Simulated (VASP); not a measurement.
# Ag in VASP: single point with PBE

Aim: the single point of Ag with PBE.

Program: VASP 6.6.1. These are calculated values, not measurements. Logs are shortened: lines on timing, memory, paths and dates and some standing lists are left out, and cuts for length are marked.

## (1) The cell of the first run

The cell holds a slab with vacuum, 4 atoms: a = 2.920 Å, b = 2.920 Å, c = 29.798 Å, α = 90.00°, β = 90.00°, γ = 120.00°.

## (2) Single point, PBE

INCAR

```
ALGO = Normal
DIPOL = 0.5 0.5 0.665
EDIFF = 1E-6
ENCUT = 400
GGA = PE
GGA_COMPAT = F
IDIPOL = 3
ISIF = 2
ISMEAR = 1
LASPH = T
LCHARG = F
LDIPOL = T
LREAL = F
LWAVE = F
NBANDS = 30
NELM = 120
NELMDL = -8
PREC = Accurate
SIGMA = 0.1
```

KPOINTS

```
k-points
0
Gamma
  15 15 1
```

POSCAR

```
Ag
1.0
    1.4602435423      2.5292160068      0.0000000000
   -2.9204870847      0.0000000000      0.0000000000
    0.0000000000      0.0000000000     29.7978018962
Ag
4
Direct
    0.6666666667      0.3333333333      0.5444665221
    0.3333333333      0.6666666667      0.6245587624
    0.0000000000      1.0000000000      0.7050769508
    0.6666666667      0.3333333333      0.7848902818
```

Potentials or basis: VASP PAW PBE potentials, release 64 (Ag).

Launch:

```console
> cat potpaw_PBE.64/Ag/POTCAR > POTCAR
> mpirun -np 1 vasp_std > vasp.out
```

OUTCAR:

```text
EDIFF = 1E-6
   ENCUT = 400
   GGA = PE
   ISIF = 2
   ISMEAR = 1
   LASPH = T
   LREAL = F
   NELM = 120
   NELMDL = -8
   PREC = Accurate

 ion  position               nearest neighbor table
   1  0.667  0.333  0.544-   2 2.92   2 2.92   2 2.92
   2  0.333  0.667  0.625-   1 2.92   1 2.92   1 2.92   3 2.93   3 2.93   3 2.93
   3  0.000  0.000  0.705-   4 2.92   4 2.92   4 2.92   2 2.93   2 2.93   2 2.93
   4  0.667  0.333  0.785-   3 2.92   3 2.92   3 2.92

  LATTYP: Found a hexagonal cell.
 ALAT       =     2.9204870847
 C/A-ratio  =    10.2030247120

  Lattice vectors:

 A1 = (   1.4602435423,   2.5292160068,   0.0000000000)
 A2 = (  -2.9204870847,   0.0000000000,   0.0000000000)
 A3 = (   0.0000000000,   0.0000000000,  29.7978018962)

Analysis of symmetry for initial positions (statically):
=====================================================================
 Subroutine PRICEL returns:
 Original cell was already a primitive cell.

 Routine SETGRP: Setting up the symmetry group for a
 hexagonal supercell.

 Subroutine GETGRP returns: Found  6 space group operations
 (whereof  6 operations were pure point group operations)
 out of a pool of 24 trial point group operations.

The static configuration has the point symmetry C_3v.

Analysis of symmetry for dynamics (positions and initial velocities):
=====================================================================
 Subroutine PRICEL returns:
 Original cell was already a primitive cell.

 Routine SETGRP: Setting up the symmetry group for a
 hexagonal supercell.

 Subroutine GETGRP returns: Found  6 space group operations
 (whereof  6 operations were pure point group operations)
 out of a pool of 24 trial point group operations.

The dynamic configuration has the point symmetry C_3v.

 Subroutine INISYM returns: Found  6 space group operations
 (whereof  6 operations are pure point group operations),
 and found     1 'primitive' translations

----------------------------------------------------------------------------------------

                                     Primitive cell

  volume of cell :     220.1027

  direct lattice vectors                    reciprocal lattice vectors
     1.460243542  2.529216007  0.000000000     0.000000000  0.395379437  0.000000000
    -2.920487085  0.000000000  0.000000000    -0.342408636  0.197689718  0.000000000
     0.000000000  0.000000000 29.797801896     0.000000000  0.000000000  0.033559522

  length of vectors
     2.920487085  2.920487085 29.797801896     0.395379437  0.395379437  0.033559522

  position of ions in fractional coordinates (direct lattice)
     0.666666667  0.333333333  0.544466522
     0.333333333  0.666666667  0.624558762
     0.000000000  0.000000000  0.705076951
     0.666666667  0.333333333  0.784890282

  ion indices of the primitive-cell ions
   primitive index   ion index
                 1           1
                 2           2
                 3           3
                 4           4

----------------------------------------------------------------------------------------

 KPOINTS: k-points

Automatic generation of k-mesh.
 Grid dimensions read from file:
 generate k-points for:   15   15    1

 Generating k-lattice:

  Cartesian coordinates                     Fractional coordinates (reciprocal lattice)
     0.000000000  0.026358629  0.000000000     0.066666667  0.000000000  0.000000000
    -0.022827242  0.013179315  0.000000000     0.000000000  0.066666667  0.000000000
     0.000000000  0.000000000  0.033559522     0.000000000  0.000000000  1.000000000

  Length of vectors
     0.026358629  0.026358629  0.033559522

  Shift w.r.t. Gamma in fractional coordinates (k-lattice)
     0.000000000  0.000000000  0.000000000

 Subroutine IBZKPT returns following result:
 ===========================================

 Found     27 irreducible k-points:

 Following reciprocal coordinates:
            Coordinates               Weight
  0.000000  0.000000  0.000000      1.000000
  0.066667  0.000000  0.000000      6.000000
  0.133333  0.000000  0.000000      6.000000
  0.200000  0.000000  0.000000      6.000000
  0.266667  0.000000  0.000000      6.000000
  0.333333  0.000000  0.000000      6.000000
[... 16 lines left out ...]
  0.333333  0.200000  0.000000     12.000000
  0.400000  0.200000  0.000000      6.000000
 [... further k-points ...]
   k-points           NKPTS =     27   k-points in BZ     NKDIM =     27   number of bands    NBANDS=     30
   number of dos      NEDOS =    301   number of ions     NIONS =      4
   total plane-waves  NPLWV =  78400
   dimension x,y,z NGX =    20 NGY =   20 NGZ =  196
   dimension x,y,z NGXF=    40 NGYF=   40 NGZF=  392
   ions per type =               4
   NGX,Y,Z   is equivalent  to a cutoff of  11.38, 11.38, 10.94 a.u.
   NGXF,Y,Z  is equivalent  to a cutoff of  22.77, 22.77, 21.87 a.u.
 SYSTEM =  unknown system
   PREC   = accura    normal or accurate (medium, high low for compatibility)
   ISTART =      0    job   : 0-new  1-cont  2-samecut
   ICHARG =      2    charge: 1-file 2-atom 10-const
   ISPIN  =      1    spin polarized calculation?
   LNONCOLLINEAR =      F non collinear calculations
   LSORBIT =      F    spin-orbit coupling
   LASPH  =      T    aspherical Exc in radial PAW
   ENCUT  =  400.0 eV  29.40 Ry    5.42 a.u.   4.76  4.76 48.59*2*pi/ulx,y,z
   NELM   =    120;   NELMIN=  2; NELMDL= -8     # of ELM steps
   EDIFF  = 0.1E-05   stopping-criterion for ELM
   LREAL  =      F    real-space projection
   EDIFFG = 0.1E-04   stopping-criterion for IOM
   NSW    =      0    number of steps for IOM
   IBRION =     -1    ionic relax: 0-MD 1-quasi-New 2-CG
   NFREE  =      0    steps in history (QN), initial steepest desc. (CG)
   ISIF   =      2    stress and relaxation
   ISYM   =      2    0-nonsym 1-usesym 2-fastsym
   POTIM  = 0.5000    time-step for ionic-motion
   TEBEG  =    0.0;   TEEND  =   0.0 temperature during run
   PSTRESS=    0.0 pullay stress
   NELECT =      44.0000    total number of electrons
   NUPDOWN=      -1.0000    fix difference up-down
   EMIN   =  10.00;   EMAX   =-10.00  energy-range for DOS
   EFERMI =   0.00;   METHOD = LEGACY
   ISMEAR =     1;   SIGMA  =   0.10  broadening in eV -4-tet -1-fermi 0-gaus
   EFERMI_NEDOS =   21; number of points for ismear=-14 and -15
   IALGO  =     38    algorithm
   IMIX   =      4    mixing-type and parameters
     AMIX     =   0.40;   BMIX     =  1.00
     AMIX_MAG =   1.60;   BMIX_MAG =  1.00
  volume/ion in A,a.u.               =      55.03       371.33
  Fermi-wavevector in a.u.,A,eV,Ry     =   0.957232  1.808906 12.466926  0.916293
  Thomas-Fermi vector in A             =   2.086232
   LORBIT       =      0    0 simple, 1 ext, 2 COOP (PROOUT), +10 PAW based schemes
   GGA     = PE    functional components
   LHFCALC =     F    Hartree Fock is set to
   AEXX    =    0.0000 exact exchange contribution
   IVDW    =     0    specifies the selected vdW correction
   LEPSILON=     F    determine dielectric tensor
   LRPA    =     F    only Hartree local field effects (RPA)
 non-spin polarized calculation
 Methfessel and Paxton  Order N= 1 SIGMA  =   0.10
  energy-cutoff  :      400.00
  volume of cell :      220.10
 maximum number of plane-waves:      4033
 NGX is ok and might be reduce to    20

 dipolmoment           0.000000      0.000000      0.000065 electrons x Angstroem

 number of electron      44.0000010 magnetization

 dipolmoment           0.000000      0.000000     -0.000154 electrons x Angstroem

 Free energy of the ion-electron system (eV)
  ---------------------------------------------------
  ext. energy  EPLUGINS =         0.00000000
  ---------------------------------------------------
  free energy    TOTEN  =       -10.17871257 eV

  energy without entropy =      -10.17535575  energy(sigma->0) =      -10.17759363

 E-fermi :  -0.4151     XC(G=0):  -4.4255

 val. band max:       -0.4222879361   @ k =   0.1333   0.0667   0.0000
 cond. band min:      -0.4045913767   @ k =   0.2000   0.2000   0.0000
 fundamental gap:      0.0176965594
 Fermi energy:        -0.4150988245

 k-point     1 :       0.0000    0.0000    0.0000
  band No.  band energies     occupation
      1      -7.6702      2.00000
      2      -6.8113      2.00000
      3      -6.5099      2.00000
      4      -6.3558      2.00000
      5      -5.2079      2.00000
      6      -5.1726      2.00000
[... 22 lines left out ...]
     29       4.5610      0.00000
     30       5.5937      0.00000

 k-point     2 :       0.0667    0.0000    0.0000
  band No.  band energies     occupation
      1      -7.5521      2.00000
      2      -6.7078      2.00000
      3      -6.4255      2.00000
      4      -6.2681      2.00000
      5      -5.2295      2.00000
      6      -5.2137      2.00000
[... 22 lines left out ...]
     29       4.6549      0.00000
     30       5.6890      0.00000

 k-point     3 :       0.1333    0.0000    0.0000
  band No.  band energies     occupation
      1      -7.2184      2.00000
      2      -6.4414      2.00000
      3      -6.1979      2.00000
      4      -6.0450      2.00000
      5      -5.4002      2.00000
      6      -5.2950      2.00000
[... 22 lines left out ...]
     29       4.9395      0.00000
     30       5.9788      0.00000

 k-point     4 :       0.2000    0.0000    0.0000
  band No.  band energies     occupation
      1      -6.7606      2.00000
      2      -6.2013      2.00000
      3      -5.9735      2.00000
      4      -5.8152      2.00000
      5      -5.5488      2.00000
      6      -5.3710      2.00000
[... 616 lines left out ...]
     29       7.0653      0.00000
     30       7.6981      0.00000

 k-point    23 :       0.3333    0.2000    0.0000
  band No.  band energies     occupation
      1      -6.2090      2.00000
      2      -6.0800      2.00000
      3      -6.0239      2.00000
      4      -5.7628      2.00000
      5      -5.5782      2.00000
      6      -5.5579      2.00000
[... 22 lines left out ...]
     29       7.0386      0.00000
     30       7.7633      0.00000

 k-point    24 :       0.4000    0.2000    0.0000
  band No.  band energies     occupation
      1      -6.2412      2.00000
      2      -6.0824      2.00000
      3      -6.0504      2.00000
      4      -5.7660      2.00000
      5      -5.6150      2.00000
      6      -5.5816      2.00000
[... 22 lines left out ...]
     29       6.6054      0.00000
     30       7.5298      0.00000

 [... further k-points ...]

------------------------ aborting loop because EDIFF is reached ----------------------------------------

 vacuum level on the upper side and lower side of the slab       (xc-potential included)        -0.029        -0.024

  FORCE on cell =-STRESS in cart. coord.  units (eV):
  Direction    XX          YY          ZZ          XY          YZ          ZX
  --------------------------------------------------------------------------------------
  -------------------------------------------------------------------------------------
  Total       -0.7491116     -0.7491116     -0.2130568      0.0000000      0.0000000      0.0000000
  in kB       -5.4529519     -5.4529519     -1.5508886      0.0000000      0.0000000      0.0000000
  external PRESSURE =      -4.1522641 kB  Pullay stress =       0.0000000 kB

 VOLUME and BASIS-vectors are now :
 -----------------------------------------------------------------------------
  energy-cutoff  :      400.00
  volume of cell :      220.10
      direct lattice vectors                 reciprocal lattice vectors
     1.460243542  2.529216007  0.000000000     0.000000000  0.395379437  0.000000000
    -2.920487085  0.000000000  0.000000000    -0.342408636  0.197689718  0.000000000
     0.000000000  0.000000000 29.797801896     0.000000000  0.000000000  0.033559522

 POSITION                                       TOTAL-FORCE (eV/Angst)
 -----------------------------------------------------------------------------------
      0.00000      1.68614     16.22391        -0.000000     -0.000000      0.015773
     -1.46024      0.84307     18.61048         0.000000      0.000000     -0.015515
      0.00000      0.00000     21.00974         0.000000      0.000000     -0.007360
      0.00000      1.68614     23.38801         0.000000      0.000000      0.007102
 -----------------------------------------------------------------------------------
    total drift:                                0.000000      0.000000     -0.001001

  FREE ENERGIE OF THE ION-ELECTRON SYSTEM (eV)
  ---------------------------------------------------
  free  energy   TOTEN  =       -10.1787125666 eV

  energy  without entropy=      -10.1753557534  energy(sigma->0) =      -10.17759363

 vacuum level on the upper side and lower side of the slab         3.951         3.957
```

Run time: 3.8 min. Hardware: 1 thread of Intel Xeon 8481C, shared host; peak memory 0.3 GiB.

What came out:

* Free energy: -10.1787 eV
* Largest force: 0.016 eV/Å
* Band gap on the k mesh: zero (bands 22 and 23 overlap by 6.47 eV)

Forces in eV/Å, atoms in the order of the input:
```
Ag   0.000  0.000  0.016
Ag   0.000  0.000 -0.016
Ag   0.000  0.000 -0.007
Ag   0.000  0.000  0.007
```
